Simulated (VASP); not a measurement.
Here is a VASP 6.6.1 calculation.

Contents of INCAR:

```
SYSTEM = CdTe
PREC     = Accurate       ! precision mode
ENCUT    = 500            ! plane-wave cutoff, eV
EDIFF    = 1E-6           ! SCF threshold, eV
ISMEAR   = 0              ! smearing method
SIGMA    = 0.01           ! smearing width, eV
LREAL    = .False.        ! projectors in reciprocal space
LASPH    = .True.         ! aspherical terms in the spheres
NELM     = 200            ! most SCF steps
ALGO     = Normal         ! electronic algorithm
ISIF     = 2              ! what is computed and relaxed
LWAVE    = .False.        ! write WAVECAR
LCHARG   = .False.        ! write CHGCAR
MAGMOM   = 0 0 0 0 0 0    ! initial moments
LORBIT   = 11             ! projections on sites
LSORBIT  = .True.         ! spin-orbit coupling
GGA_COMPAT= .False.      
LORBMOM  = .True.       
GGA      = PS             ! functional
NBANDS   = 30             ! bands
```

The input KPOINTS:

```
Automatic mesh
0
Gamma
  6 6 6
  0 0 0
```

Contents of POSCAR:

```
CdTe
1.0
    0.0000000000      3.2583783635      3.2128218902
    3.2583783635      0.0000000000      3.2128218902
    3.2583783635      3.2583783635      0.0000000000
Cd Te
1 1
Direct
    0.0000000000      0.0000000000      0.0000000000
    0.2500000000      0.2500000000      0.2500000000
```

Potentials or basis: VASP PAW PBE potentials, release 64 (Cd, Te).

Run with:

```console
$ cat potpaw_PBE.64/Cd/POTCAR potpaw_PBE.64/Te/POTCAR > POTCAR
$ mpirun -np 1 vasp_ncl > vasp.out
```

What does it give for the net moment?

0.00 μB per cell.

What does it give for the pressure?

0.3 GPa.

Stress tensor (GPa, compression positive):
```
0.20 0.00 0.00
0.00 0.20 0.00
0.00 0.00 0.43
```

Caveat: the PAW data sets were made with another functional, which shifts forces and pressure a little.

Time and hardware: the PBEsol single point with spin-orbit coupling behind this (2 atoms in its input) took 4.8 min on one MPI rank of Intel Xeon 8259CL. The host was shared with other jobs.
